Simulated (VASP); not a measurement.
# HfTeSe (P3m1) in VASP: single point with LDA

Aim: the single point of HfTeSe with LDA.

All numbers are computed with VASP 6.6.1; they aren't measurements. Logs are shortened: lines on timing, memory, paths and dates and some standing lists are left out, and cuts for length are marked.

## (1) The cell of the first run

The structure is trigonal, space group P3m1 (No. 156). Conventional cell: a = 3.884 Å, b = 3.884 Å, c = 6.770 Å, α = 90.00°, β = 90.00°, γ = 120.00°. Within 3.5 Å of Hf (site symmetry 3m) lie 3 Se at 2.67 Å and 3 Te at 2.89 Å. Te (site symmetry 3m) has 3 Hf at 2.89 Å and 6 Te at 3.88 Å and 6 Se at 3.97 to 4.16 Å within 4.2 Å. Se (site symmetry 3m) has 3 Hf at 2.67 Å within 3.5 Å.

## (2) Single point, LDA

File INCAR:

```
SYSTEM = HfTeSe
ALGO = Normal
EDIFF = 1E-6
ENCUT = 500
GGA = CA
GGA_COMPAT = .False.
ISIF = 2
ISMEAR = 0
LASPH = .True.
LCHARG = .True.
LELF = .True.
LREAL = .False.
LVHAR = .True.
LWAVE = .False.
NBANDS = 18
NELM = 120
PREC = Accurate
SIGMA = 0.1
```

File KPOINTS:

```
k-points
0
Gamma
  12 12 4
  0 0 0
```

File POSCAR:

```
HfTeSe
1.0
    3.8840130000      0.0000000000      0.0000000000
   -1.9420060000      3.3636540000      0.0000000000
    0.0000000000      0.0000000000      6.7695800000
Hf Te Se
1 1 1
Direct
    0.0000000000      0.0000000000      0.9817660000
    0.6666666667      0.3333333333      0.2507150000
    0.3333333333      0.6666666667      0.7675190000
```

Potentials or basis: VASP PAW LDA potentials, release 64 (Hf_pv, Te, Se).

Command:

```
> cat potpaw_LDA.64/Hf_pv/POTCAR potpaw_LDA.64/Te/POTCAR potpaw_LDA.64/Se/POTCAR > POTCAR
> mpirun -np 1 vasp_std > vasp.out
```

OUTCAR:

```text
SYSTEM = HfTeSe
   EDIFF = 1E-6
   ENCUT = 500
   GGA = CA
   ISIF = 2
   ISMEAR = 0
   LASPH = .True.
   LREAL = .False.
   NELM = 120
   PREC = Accurate

 ion  position               nearest neighbor table
   1  0.000  0.000  0.982-   3 2.67   3 2.67   3 2.67   2 2.89   2 2.89   2 2.89
   2  0.667  0.333  0.251-   1 2.89   1 2.89   1 2.89
   3  0.333  0.667  0.768-   1 2.67   1 2.67   1 2.67

  LATTYP: Found a hexagonal cell.
 ALAT       =     3.8840130000
 C/A-ratio  =     1.7429344341

  Lattice vectors:

 A1 = (   3.8840130000,   0.0000000000,   0.0000000000)
 A2 = (  -1.9420060000,   3.3636540000,   0.0000000000)
 A3 = (   0.0000000000,   0.0000000000,   6.7695800000)

Analysis of symmetry for initial positions (statically):
=====================================================================
 Subroutine PRICEL returns:
 Original cell was already a primitive cell.

 Routine SETGRP: Setting up the symmetry group for a
 hexagonal supercell.

 Subroutine GETGRP returns: Found  6 space group operations
 (whereof  6 operations were pure point group operations)
 out of a pool of 24 trial point group operations.

The static configuration has the point symmetry C_3v.

Analysis of symmetry for dynamics (positions and initial velocities):
=====================================================================
 Subroutine PRICEL returns:
 Original cell was already a primitive cell.

 Routine SETGRP: Setting up the symmetry group for a
 hexagonal supercell.

 Subroutine GETGRP returns: Found  6 space group operations
 (whereof  6 operations were pure point group operations)
 out of a pool of 24 trial point group operations.

The dynamic configuration has the point symmetry C_3v.

 Subroutine INISYM returns: Found  6 space group operations
 (whereof  6 operations are pure point group operations),
 and found     1 'primitive' translations

----------------------------------------------------------------------------------------

                                     Primitive cell

  volume of cell :      88.4410

  direct lattice vectors                    reciprocal lattice vectors
     3.884013000  0.000000000  0.000000000     0.257465668  0.148647831  0.000000000
    -1.942006000  3.363654000  0.000000000     0.000000000  0.297295739  0.000000000
     0.000000000  0.000000000  6.769580000     0.000000000  0.000000000  0.147719652
[... 84 lines left out ...]
   ENCUT  =  500.0 eV  36.75 Ry    6.06 a.u.   7.08  7.08 12.34*2*pi/ulx,y,z
   NELM   =    120;   NELMIN=  2; NELMDL= -5     # of ELM steps
   EDIFF  = 0.1E-05   stopping-criterion for ELM
   LREAL  =      F    real-space projection
   EDIFFG = 0.1E-04   stopping-criterion for IOM
   NSW    =      0    number of steps for IOM
   IBRION =     -1    ionic relax: 0-MD 1-quasi-New 2-CG
   NFREE  =      0    steps in history (QN), initial steepest desc. (CG)
   ISIF   =      2    stress and relaxation
   ISYM   =      2    0-nonsym 1-usesym 2-fastsym
   POTIM  = 0.5000    time-step for ionic-motion
   TEBEG  =    0.0;   TEEND  =   0.0 temperature during run
   PSTRESS=    0.0 pullay stress
   NELECT =      22.0000    total number of electrons
   NUPDOWN=      -1.0000    fix difference up-down
   EMIN   =  10.00;   EMAX   =-10.00  energy-range for DOS
   EFERMI =   0.00;   METHOD = LEGACY
   ISMEAR =     0;   SIGMA  =   0.10  broadening in eV -4-tet -1-fermi 0-gaus
   EFERMI_NEDOS =   21; number of points for ismear=-14 and -15
   IALGO  =     38    algorithm
   IMIX   =      4    mixing-type and parameters
     AMIX     =   0.40;   BMIX     =  1.00
     AMIX_MAG =   1.60;   BMIX_MAG =  1.00
  volume/ion in A,a.u.               =      29.48       198.94
  Fermi-wavevector in a.u.,A,eV,Ry     =   1.029590  1.945644 14.422943  1.060056
  Thomas-Fermi vector in A             =   2.163646
   LORBIT       =      0    0 simple, 1 ext, 2 COOP (PROOUT), +10 PAW based schemes
   GGA     = CA    functional components
   LHFCALC =     F    Hartree Fock is set to
   AEXX    =    0.0000 exact exchange contribution
   IVDW    =     0    specifies the selected vdW correction
   LEPSILON=     F    determine dielectric tensor
   LRPA    =     F    only Hartree local field effects (RPA)
 non-spin polarized calculation
 Gauss-broadening in eV      SIGMA  =   0.10
  energy-cutoff  :      500.00
  volume of cell :       88.44
 maximum number of plane-waves:      2277
   NGX = 15   NGY = 15   NGZ = 25

 number of electron      22.0000000 magnetization

 Free energy of the ion-electron system (eV)
  ---------------------------------------------------
  ext. energy  EPLUGINS =         0.00000000
  ---------------------------------------------------
  free energy    TOTEN  =       -21.75554042 eV

  energy without entropy =      -21.75322661  energy(sigma->0) =      -21.75438351

 E-fermi :   3.9610     XC(G=0):  -9.4671

 val. band max:        3.9357229444   @ k =   0.5000   0.0000   0.5000
 cond. band min:       3.9745972052   @ k =   0.4167   0.0000   0.5000
 fundamental gap:      0.0388742608
 Fermi energy:         3.9610089117

 k-point     1 :       0.0000    0.0000    0.0000
  band No.  band energies     occupation
      1     -27.5778      2.00000
      2     -27.5576      2.00000
      3     -27.5576      2.00000
      4      -9.5873      2.00000
      5      -7.3594      2.00000
      6      -1.2168      2.00000
[... 481 lines left out ...]
      5      -7.2941      2.00000
      6      -0.5620      2.00000
[... 10 lines left out ...]
     17       9.1835      0.00000
     18      10.2961      0.00000

 [... further k-points ...]

------------------------ aborting loop because EDIFF is reached ----------------------------------------

  FORCE on cell =-STRESS in cart. coord.  units (eV):
  Direction    XX          YY          ZZ          XY          YZ          ZX
  --------------------------------------------------------------------------------------
  -------------------------------------------------------------------------------------
  Total       -2.3784024     -2.3784025     -1.4839009     -0.0000004      0.0000000      0.0000000
  in kB      -43.0865971    -43.0865990    -26.8820110     -0.0000064      0.0000000      0.0000000
  external PRESSURE =     -37.6850690 kB  Pullay stress =       0.0000000 kB

 VOLUME and BASIS-vectors are now :
 -----------------------------------------------------------------------------
  energy-cutoff  :      500.00
  volume of cell :       88.44
      direct lattice vectors                 reciprocal lattice vectors
     3.884013000  0.000000000  0.000000000     0.257465668  0.148647831  0.000000000
    -1.942006000  3.363654000  0.000000000     0.000000000  0.297295739  0.000000000
     0.000000000  0.000000000  6.769580000     0.000000000  0.000000000  0.147719652

 POSITION                                       TOTAL-FORCE (eV/Angst)
 -----------------------------------------------------------------------------------
      0.00000      0.00000      6.64614         0.000000     -0.000000     -0.134287
      1.94201      1.12122      1.69724         0.000000      0.000000     -0.136247
      0.00000      2.24244      5.19578        -0.000000      0.000000      0.270534
 -----------------------------------------------------------------------------------
    total drift:                                0.000002     -0.000000      0.000614

  FREE ENERGIE OF THE ION-ELECTRON SYSTEM (eV)
  ---------------------------------------------------
  free  energy   TOTEN  =       -21.7555404183 eV

  energy  without entropy=      -21.7532266075  energy(sigma->0) =      -21.75438351
```

stdout:

```text
POSCAR found type information on POSCAR HfTeSe
 POSCAR found :  3 types and       3 ions
 scaLAPACK will be used
 LDA part: xc-table for (Slater(with rela. corr.)+CA(PZ))
 , standard interpolation
 POSCAR, INCAR and KPOINTS ok, starting setup
 FFT: planning ... GRIDC
 FFT: planning ... GRID_SOFT
 FFT: planning ... GRID
 WAVECAR not read
 entering main loop
```

It took 75 s on 1 thread of Intel Xeon 8481C, shared host; peak memory 0.25 GiB.

Results:

```yaml
Free_energy: -21.7555 eV
Pressure: -3.8 GPa
Largest_force: 0.271 eV/Å
Band_gap_on_the_k_mesh: zero (bands 11 and 12 overlap by 0.17 eV)
```

Forces on the atoms (eV/Å):
```
Hf   0.000  0.000 -0.134
Te   0.000  0.000 -0.136
Se   0.000  0.000  0.271
```

Caveat: the cell stands under tension; spin-orbit coupling is left out, which moves the levels of the heavy elements.

The gap in the log of VASP goes by the Fermi energy; the results here count the filled bands.